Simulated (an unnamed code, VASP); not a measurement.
# CaO: VASP beside the unnamed code

File INCAR:

```
SYSTEM = CaO
  ALGO = Normal
  EDIFF = 1E-6
  ENCUT = 520
  GGA = PE
  ISIF = 2
  ISMEAR = -5
  LASPH = .TRUE.
  LCHARG = .TRUE.
  LELF = .TRUE.
  LREAL = .FALSE.
  LVHAR = .TRUE.
  LWAVE = .FALSE.
  NBANDS = 15
  NELM = 80
  PREC = Accurate
  SIGMA = 0.1
```

Contents of KPOINTS:

```
k-points
0
G
  9 9 9
  0 0 0
```

POSCAR

```
CaO
1.0
    0.0000000000      2.4490000000      2.4490000000
    2.4490000000      0.0000000000      2.4490000000
    2.4490000000      2.4490000000      0.0000000000
Ca O
1 1
Direct
    0.0000000000      0.0000000000      0.0000000000
    0.5000000000      0.5000000000      0.5000000000
```

Input for the unnamed code:

```yaml
crystal:
  lattice:
    - [0.0, 2.449, 2.449]
    - [2.449, 0.0, 2.449]
    - [2.449, 2.449, 0.0]
  atoms:
    - { symbol: Ca, position: [0.0, 0.0, 0.0] }
    - { symbol: O, position: [0.5, 0.5, 0.5] }
kpoints:
  mp_grid: { grid: [9, 9, 9] }
scf:
  occupations: { method: tetrahedron }
hamiltonian:
  xc: pbe
  pseudopotentials: { kind: all_electron, lapw: { basis_error: 0.00025 } }
output:
  forces: true
  stress: true
  eigenvalues: true
```

Alike in both runs: task single point; functional PBE; k mesh 9 × 9 × 9; occupations tetrahedron; no spin polarisation.

|  | VASP | unnamed code |
| --- | --- | --- |
| version | VASP 6.6.1 | unnamed code |
| potentials or method | VASP PAW PBE potentials, release 64 (Ca_sv, O), cutoff 520 eV | all-electron LAPW, scalar-relativistic |

VASP gave:

- gap on the k mesh at the Fermi level (eV): 3.70
- pressure (GPa): -3.6

Problem. What did the unnamed code give for the same quantities?

Solution. gap on the k mesh at the Fermi level (eV): 3.71; pressure (GPa): -4.0.

The unnamed code ran all-electron here, and VASP with PAW potentials. The unnamed code's warnings: band table not solved further, tetrahedron derivatives may miss energy slope.

Run times:

|  | VASP | unnamed code |
| --- | --- | --- |
| wall time | not given | 6.4 s |
| run on | 1 core | 1 thread |
| processor | Intel Xeon Platinum 8259CL (Skylake/Cascade Lake) | Arm Neoverse V1 |
| launch command | `mpirun -np 1 vasp_std > vasp.out` | `dft run input.yaml --threads 1 --pin off --max-ram 2048MiB --backend cpu --events-out ev --progress --plain --runs-dir out` |

Each time is that of a single run on a shared host, so it is rough. A time includes anything else that the run computed. The unnamed code was a development build. These times show the scale of the cost.
